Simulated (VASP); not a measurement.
# InGa15N15 (a cell with a defect) in VASP: single point with PBE

Aim: the single point of InGa15N15 (a cell with a defect) with PBE.

Program: VASP 6.6.1. These are calculated values, not measurements. Logs are shortened: lines on timing, memory, paths and dates and some standing lists are left out, and cuts for length are marked.

**1. The cell of the first run**

The cell holds a defect, 31 atoms: a = 6.437 Å, b = 6.437 Å, c = 10.487 Å, α = 90.00°, β = 90.00°, γ = 120.00°.

**2. Single point, PBE**

Contents of INCAR:

```
PREC = Accurate
ENCUT = 520
EDIFF = 1E-6
ISMEAR = -1
SIGMA = 0.01
LREAL = Auto
LASPH = True
NELM = 120
ALGO = Normal
ISIF = 2
LWAVE = False
LCHARG = True
GGA = PE
LELF = True
LVHAR = True
NBANDS = 162
NELECT = 280.0
GGA_COMPAT = False
```

Contents of KPOINTS:

```
Automatic mesh
0
Gamma
  2 2 2
  0.5 0.5 0.5
```

Contents of POSCAR:

```
InGa15N15
1.0
    6.4372426900      0.0000000000      0.0000000000
   -3.2186213500      5.5748157000      0.0000000000
    0.0000000000      0.0000000000     10.4870679900
Ga N In
15 15 1
Direct
    0.3432185300      0.1643006800      0.2080766000
    0.2214071300      0.3630992100      0.5194071600
    0.2747566600      0.1438449000      0.7492817300
    0.1585711100      0.3357881000      0.9937734500
    0.3455789500      0.6683839900      0.2467150800
    0.1806851800      0.8189164400      0.5089888100
    0.3015369200      0.6620349300      0.7558378600
    0.1500759200      0.8232291000      0.9924174900
    0.8563777700      0.1613082400      0.2420922600
    0.8123007700      0.1315188600      0.7632957600
    0.6578139200      0.3299661100      0.9956464400
    0.8473981700      0.6758330200      0.2438752500
    0.6948139400      0.8449306000      0.4966831700
    0.7917417300      0.6630785600      0.7465101800
    0.6491585500      0.8230063900      1.0015178300
    0.1834428600      0.3396137300      0.1818623400
    0.3213677500      0.1610490600      0.9331476900
    0.1131309400      0.3349027200      0.6956290700
    0.3642800200      0.6838609900      0.4365000800
    0.1742295600      0.8285459700      0.1827058900
    0.3224178100      0.6652697800      0.9382523400
    0.1185439700      0.8090317300      0.6872426600
    0.9094892400      0.1652967500      0.4298746400
    0.6830253700      0.3345992300      0.1929217500
    0.8174298800      0.1579511200      0.9425895700
    0.4708055600      0.2965749300      0.6045739900
    0.8794268000      0.7086367400      0.4293540900
    0.6743060400      0.8315377500      0.1854778600
    0.8127177100      0.6555081900      0.9314619900
    0.6287366300      0.8288542200      0.6841791400
    0.7398092200      0.3475029100      0.4872749000
```

Potentials or basis: VASP PAW PBE potentials, release 64 (Ga_d, N, In_d).

The run is started by

```sh
$ cat potpaw_PBE.64/Ga_d/POTCAR potpaw_PBE.64/N/POTCAR potpaw_PBE.64/In_d/POTCAR > POTCAR
$ mpirun -np 1 vasp_std > vasp.out
```

OUTCAR:

```text
PREC = Accurate
   ENCUT = 520
   EDIFF = 1E-6
   ISMEAR = -1
   LREAL = Auto
   LASPH = True
   NELM = 120
   ISIF = 2
   GGA = PE
   NELECT = 280.0

 ion  position               nearest neighbor table
   1  0.343  0.164  0.208-  16 1.89  20 1.89  24 1.90  11 2.84
   2  0.221  0.363  0.519-  18 1.95  19 1.99  23 1.99  26 2.06   3 2.90  31 3.07  31 3.41
   3  0.275  0.144  0.749-  26 1.90  17 1.95  22 1.98  18 2.05   2 2.90
   4  0.159  0.336  0.994-  21 1.93  25 1.98  16 1.98  17 1.99
   5  0.346  0.668  0.247-  28 1.94  16 1.96  20 1.97  19 1.99
   6  0.181  0.819  0.509-  27 1.89  22 1.91  19 1.94  31 2.95
   7  0.302  0.662  0.756-  21 1.92  18 1.94  30 1.97  22 1.98
   8  0.150  0.823  0.992-  21 1.93  17 1.98  29 1.99  20 2.00
   9  0.856  0.161  0.242-  16 1.93  28 1.94  23 2.00  24 2.00  31 3.08
  10  0.812  0.132  0.763-  18 1.85  25 1.89  30 1.89  31 3.34
  11  0.658  0.330  0.996-  25 1.93  29 1.94  17 1.99  24 2.07   1 2.84
  12  0.847  0.676  0.244-  20 1.93  28 1.93  27 1.96  24 1.98  31 3.16
  13  0.695  0.845  0.497-  27 1.93  19 1.95  23 1.95  30 2.00  31 3.10  31 3.36
  14  0.792  0.663  0.747-  22 1.93  30 1.95  29 1.95  31 3.31
  15  0.649  0.823  0.002-  28 1.93  21 1.94  25 1.97  29 1.99
  16  0.183  0.340  0.182-   1 1.89   9 1.93   5 1.96   4 1.98
  17  0.321  0.161  0.933-   3 1.95   8 1.98   4 1.99  11 1.99
  18  0.113  0.335  0.696-  10 1.85   7 1.94   2 1.95   3 2.05
  19  0.364  0.684  0.437-   6 1.94  13 1.95   2 1.99   5 1.99
  20  0.174  0.829  0.183-   1 1.89  12 1.93   5 1.97   8 2.00
  21  0.322  0.665  0.938-   7 1.92   4 1.93   8 1.93  15 1.94
  22  0.119  0.809  0.687-   6 1.91  14 1.93   3 1.98   7 1.98
  23  0.909  0.165  0.430-  13 1.95   2 1.99   9 2.00  31 2.05
  24  0.683  0.335  0.193-   1 1.90  12 1.98   9 2.00  11 2.07
  25  0.817  0.158  0.943-  10 1.89  11 1.93  15 1.97   4 1.98
  26  0.471  0.297  0.605-   3 1.90  31 2.01   2 2.06
  27  0.879  0.709  0.429-   6 1.89  13 1.93  12 1.96  31 2.12
  28  0.674  0.832  0.185-  12 1.93  15 1.93   9 1.94   5 1.94
  29  0.813  0.656  0.931-  11 1.94  14 1.95   8 1.99  15 1.99
  30  0.629  0.829  0.684-  10 1.89  14 1.95   7 1.97  13 2.00
  31  0.740  0.348  0.487-  26 2.01  23 2.05  27 2.12   6 2.95   2 3.07   9 3.08  13 3.10  12 3.16
                            14 3.31  10 3.34  13 3.36   2 3.41

  LATTYP: Found a hexagonal cell.
 ALAT       =     6.4372426900
 C/A-ratio  =     1.6291242221

  Lattice vectors:

 A1 = (   6.4372426900,   0.0000000000,   0.0000000000)
 A2 = (  -3.2186213500,   5.5748157000,   0.0000000000)
 A3 = (   0.0000000000,   0.0000000000,  10.4870679900)

Analysis of symmetry for initial positions (statically):
=====================================================================
 Subroutine PRICEL returns:
 Original cell was already a primitive cell.

 Routine SETGRP: Setting up the symmetry group for a
 hexagonal supercell.

 Subroutine GETGRP returns: Found  1 space group operations
 (whereof  1 operations were pure point group operations)
 out of a pool of 24 trial point group operations.

The static configuration has the point symmetry C_1 .

Analysis of symmetry for dynamics (positions and initial velocities):
=====================================================================
 Subroutine PRICEL returns:
 Original cell was already a primitive cell.

 Routine SETGRP: Setting up the symmetry group for a
 hexagonal supercell.

 Subroutine GETGRP returns: Found  1 space group operations
 (whereof  1 operations were pure point group operations)
 out of a pool of 24 trial point group operations.

The dynamic configuration has the point symmetry C_1 .

 Subroutine INISYM returns: Found  1 space group operations
 (whereof  1 operations are pure point group operations),
 and found     1 'primitive' translations

----------------------------------------------------------------------------------------

                                     Primitive cell

  volume of cell :     376.3436

  direct lattice vectors                    reciprocal lattice vectors
     6.437242690  0.000000000  0.000000000     0.155346015  0.089689064  0.000000000
    -3.218621350  5.574815700  0.000000000     0.000000000  0.179378127  0.000000000
     0.000000000  0.000000000 10.487067990     0.000000000  0.000000000  0.095355537

  length of vectors
     6.437242690  6.437242693 10.487067990     0.179378127  0.179378127  0.095355537

  position of ions in fractional coordinates (direct lattice)
     0.343218530  0.164300680  0.208076600
     0.221407130  0.363099210  0.519407160
     0.274756660  0.143844900  0.749281730
     0.158571110  0.335788100  0.993773450
     0.345578950  0.668383990  0.246715080
     0.180685180  0.818916440  0.508988810
[... 23 lines left out ...]
     0.628736630  0.828854220  0.684179140
     0.739809220  0.347502910  0.487274900

  ion indices of the primitive-cell ions
   primitive index   ion index
                 1           1
                 2           2
                 3           3
                 4           4
                 5           5
                 6           6
[... 23 lines left out ...]
                30          30
                31          31

----------------------------------------------------------------------------------------

 KPOINTS: Automatic mesh

Automatic generation of k-mesh.
 Grid dimensions read from file:
 generate k-points for:    2    2    2

 Generating k-lattice:

  Cartesian coordinates                     Fractional coordinates (reciprocal lattice)
     0.077673008  0.044844532  0.000000000     0.500000000 -0.000000000  0.000000000
     0.000000000  0.089689064  0.000000000     0.000000000  0.500000000  0.000000000
     0.000000000  0.000000000  0.047677769     0.000000000  0.000000000  0.500000000

  Length of vectors
     0.089689064  0.089689064  0.047677769

  Shift w.r.t. Gamma in fractional coordinates (k-lattice)
     0.500000000  0.500000000  0.500000000

 Subroutine IBZKPT returns following result:
 ===========================================

 Found     12 irreducible k-points:

 Following reciprocal coordinates:
            Coordinates               Weight
  0.250000  0.250000  0.250000      2.000000
 -0.250000  0.500000  0.250000      2.000000
  0.500000  0.250000  0.250000      2.000000
 -0.250000 -0.250000  0.250000      2.000000
  0.250000  0.500000  0.250000      2.000000
  0.500000 -0.250000  0.250000      2.000000
 -0.250000  0.250000  0.250000      2.000000
 -0.250000  0.000000  0.250000      2.000000
  0.000000 -0.250000  0.250000      2.000000
  0.250000 -0.250000  0.250000      2.000000
  0.250000  0.000000  0.250000      2.000000
  0.000000  0.250000  0.250000      2.000000
   k-points           NKPTS =     12   k-points in BZ     NKDIM =     12   number of bands    NBANDS=    162
   number of dos      NEDOS =    301   number of ions     NIONS =     31
   total plane-waves  NPLWV = 184320
   dimension x,y,z NGX =    48 NGY =   48 NGZ =   80
   dimension x,y,z NGXF=    96 NGYF=   96 NGZF=  160
   ions per type =              15  15   1
   NGX,Y,Z   is equivalent  to a cutoff of  12.40, 12.40, 12.68 a.u.
   NGXF,Y,Z  is equivalent  to a cutoff of  24.79, 24.79, 25.36 a.u.
 SYSTEM =  unknown system
   PREC   = accura    normal or accurate (medium, high low for compatibility)
   ISTART =      0    job   : 0-new  1-cont  2-samecut
   ICHARG =      2    charge: 1-file 2-atom 10-const
   ISPIN  =      1    spin polarized calculation?
   LNONCOLLINEAR =      F non collinear calculations
   LSORBIT =      F    spin-orbit coupling
   LASPH  =      T    aspherical Exc in radial PAW
   ENCUT  =  520.0 eV  38.22 Ry    6.18 a.u.  11.97 11.97 19.50*2*pi/ulx,y,z
   NELM   =    120;   NELMIN=  2; NELMDL= -5     # of ELM steps
   EDIFF  = 0.1E-05   stopping-criterion for ELM
   LREAL  =      T    real-space projection
   EDIFFG = 0.1E-04   stopping-criterion for IOM
   NSW    =      0    number of steps for IOM
[... 5 lines left out ...]
   TEBEG  =    0.0;   TEEND  =   0.0 temperature during run
   PSTRESS=    0.0 pullay stress
   NELECT =     280.0000    total number of electrons
   NUPDOWN=      -1.0000    fix difference up-down
   EMIN   =  10.00;   EMAX   =-10.00  energy-range for DOS
   EFERMI =   0.00;   METHOD = LEGACY
   ISMEAR =    -1;   SIGMA  =   0.01  broadening in eV -4-tet -1-fermi 0-gaus
   EFERMI_NEDOS =   21; number of points for ismear=-14 and -15
   IALGO  =     38    algorithm
   IMIX   =      4    mixing-type and parameters
     AMIX     =   0.40;   BMIX     =  1.00
     AMIX_MAG =   1.60;   BMIX_MAG =  1.00
  volume/ion in A,a.u.               =      12.14        81.93
  Fermi-wavevector in a.u.,A,eV,Ry     =   1.483426  2.803269 29.940355  2.200554
  Thomas-Fermi vector in A             =   2.597089
   LORBIT       =      0    0 simple, 1 ext, 2 COOP (PROOUT), +10 PAW based schemes
   GGA     = PE    functional components
   LHFCALC =     F    Hartree Fock is set to
   AEXX    =    0.0000 exact exchange contribution
   IVDW    =     0    specifies the selected vdW correction
   LEPSILON=     F    determine dielectric tensor
   LRPA    =     F    only Hartree local field effects (RPA)
 non-spin polarized calculation
  energy-cutoff  :      520.00
  volume of cell :      376.34
 maximum number of plane-waves:     10144
   NGX = 23   NGY = 23   NGZ = 39

 number of electron     280.0000015 magnetization

 Free energy of the ion-electron system (eV)
  ---------------------------------------------------
  ext. energy  EPLUGINS =         0.00000000
  ---------------------------------------------------
  free energy    TOTEN  =      -197.27417096 eV

  energy without entropy =     -197.27417096  energy(sigma->0) =     -197.27417096

 E-fermi :   5.2887     XC(G=0): -11.3216

 val. band max:        4.9962606107   @ k =  -0.2500   0.0000   0.2500
 cond. band min:       6.3912259553   @ k =  -0.2500   0.0000   0.2500
 fundamental gap:      1.3949653446
 Fermi energy:         5.2886543610

 k-point     1 :       0.2500    0.2500    0.2500
  band No.  band energies     occupation
      1     -10.4265      2.00000
      2     -10.2365      2.00000
      3     -10.1668      2.00000
      4     -10.1182      2.00000
      5     -10.0227      2.00000
      6      -9.9764      2.00000
[... 1849 lines left out ...]
    151      10.2110      0.00000
    152      10.3517      0.00000
 [bands above 152 left out]

------------------------ aborting loop because EDIFF is reached ----------------------------------------

  FORCE on cell =-STRESS in cart. coord.  units (eV):
  Direction    XX          YY          ZZ          XY          YZ          ZX
  --------------------------------------------------------------------------------------
  -------------------------------------------------------------------------------------
  Total      -18.7619093    -15.7542575    -19.3814807     -2.1014578     -3.8154203     -9.7980249
  in kB      -79.8735771    -67.0693413    -82.5112285     -8.9463681    -16.2430841    -41.7123484
  external PRESSURE =     -76.4847157 kB  Pullay stress =       0.0000000 kB

 VOLUME and BASIS-vectors are now :
 -----------------------------------------------------------------------------
  energy-cutoff  :      520.00
  volume of cell :      376.34
      direct lattice vectors                 reciprocal lattice vectors
     6.437242690  0.000000000  0.000000000     0.155346015  0.089689064  0.000000000
    -3.218621350  5.574815700  0.000000000     0.000000000  0.179378127  0.000000000
     0.000000000  0.000000000 10.487067990     0.000000000  0.000000000  0.095355537

 POSITION                                       TOTAL-FORCE (eV/Angst)
 -----------------------------------------------------------------------------------
      1.68056      0.91595      2.18211        -0.003002     -0.001366      0.063396
      0.25657      2.02421      5.44706        -0.067341     -0.133241     -0.033257
      1.30569      0.80191      7.85777        -0.017803     -0.054749      0.062903
     -0.06001      1.87196     10.42177         0.053771     -0.047463      0.058491
      0.07330      3.72612      2.58732        -0.038859      0.038477      0.064926
     -1.47267      4.56531      5.33780         0.112740      0.117517     -0.188235
[... 23 lines left out ...]
      1.37956      4.62071      7.17503         0.193613     -0.030406     -0.107331
      3.64385      1.93726      5.11009        -0.113124     -0.019678     -0.054417
 -----------------------------------------------------------------------------------
    total drift:                               -0.013378      0.005034     -0.013446

  FREE ENERGIE OF THE ION-ELECTRON SYSTEM (eV)
  ---------------------------------------------------
  free  energy   TOTEN  =      -197.2741709583 eV

  energy  without entropy=     -197.2741709583  energy(sigma->0) =     -197.27417096
```

It took 66 min on 1 thread of AMD EPYC 7R13, shared host; peak memory 0.71 GiB.

What came out:

| Quantity | Value |
| --- | --- |
| Free energy | -197.2742 eV |
| Largest force | 0.424 eV/Å |

Forces on the atoms (eV/Å):
```
Ga  -0.003 -0.001  0.063
Ga  -0.067 -0.133 -0.033
Ga  -0.018 -0.055  0.063
Ga   0.054 -0.047  0.058
Ga  -0.039  0.038  0.065
Ga   0.113  0.118 -0.188
Ga  -0.108 -0.014  0.061
Ga   0.099 -0.008  0.069
Ga  -0.055  0.041  0.109
Ga  -0.033  0.088  0.056
Ga   0.042 -0.063  0.023
Ga  -0.060  0.002  0.046
Ga   0.030  0.009  0.097
Ga   0.010  0.049  0.122
Ga   0.064  0.004  0.040
N   -0.049 -0.032 -0.066
N   -0.030  0.008  0.014
N   -0.049  0.013  0.023
N   -0.233  0.064 -0.004
N    0.030  0.137 -0.187
N   -0.034 -0.020 -0.099
N    0.130 -0.084  0.394
N    0.171 -0.129 -0.113
N   -0.057 -0.115  0.026
N    0.037 -0.002 -0.025
N   -0.095  0.232 -0.325
N    0.083 -0.076 -0.100
N    0.010  0.018  0.007
N   -0.021  0.010 -0.037
N    0.194 -0.030 -0.107
In  -0.113 -0.020 -0.054
```

Caveat: the k points lie up to 0.56 Å⁻¹ apart; the cell carries a net charge on a neutralising background, which shifts energy and pressure; the cell is charged against a uniform background, so pressure and absolute levels hang on convention; spin-orbit coupling is left out, which moves the levels of the heavy elements.
